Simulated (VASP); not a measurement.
Input of a VASP 6.6.1 run:

File INCAR:

```
SYSTEM = AlN
ALGO = Normal
DIPOL = 0.5 0.5 0.357
EDIFF = 1E-6
ENCUT = 520
GGA = PE
GGA_COMPAT = .FALSE.
IDIPOL = 3
ISIF = 2
ISMEAR = 0
IVDW = 12
LASPH = .TRUE.
LCHARG = .FALSE.
LDIPOL = .TRUE.
LREAL = .FALSE.
LWAVE = .FALSE.
NBANDS = 16
NELM = 120
NELMDL = -8
PREC = Accurate
SIGMA = 0.05
```

KPOINTS

```
k-points
0
G
  9 9 1
  0 0 0
```

File POSCAR:

```
AlN
1.0
    3.1210849907      0.0000000000      0.0000000000
   -1.5605424954      2.7029388893      0.0000000000
    0.0000000000      0.0000000000     17.5000000000
Al N
2 2
Direct
    0.3333333333      0.6666666667      0.2571428571
    0.8888888889      0.1111111111      0.4571428571
    0.6666666667      0.3333333333      0.2571428571
    0.5555555556      0.4444444444      0.4571428571
```

Potentials or basis: VASP PAW PBE potentials, release 64 (Al, N).

Launch:

```bash
$ cat potpaw_PBE.64/Al/POTCAR potpaw_PBE.64/N/POTCAR > POTCAR
$ mpirun -np 1 vasp_std > vasp.out
```

Question: What does it give for the band gap on the k mesh?

Answer: 2.30 eV, indirect (least direct gap 3.26 eV).

Question: What does it give for the largest force?

Answer: 0.155 eV/Å.

Forces in eV/Å, atoms in the order of the input:
```
Al   0.010 -0.005  0.087
Al  -0.010  0.005 -0.087
N    0.103 -0.059 -0.099
N   -0.103  0.059  0.099
```

Run time: the PBE+D3(BJ) single point behind this (4 atoms in its input) needed 61 s (wall time) on one MPI rank of Intel Xeon 6975P-C (Granite Rapids). The host was shared with other jobs, which can slow a run.
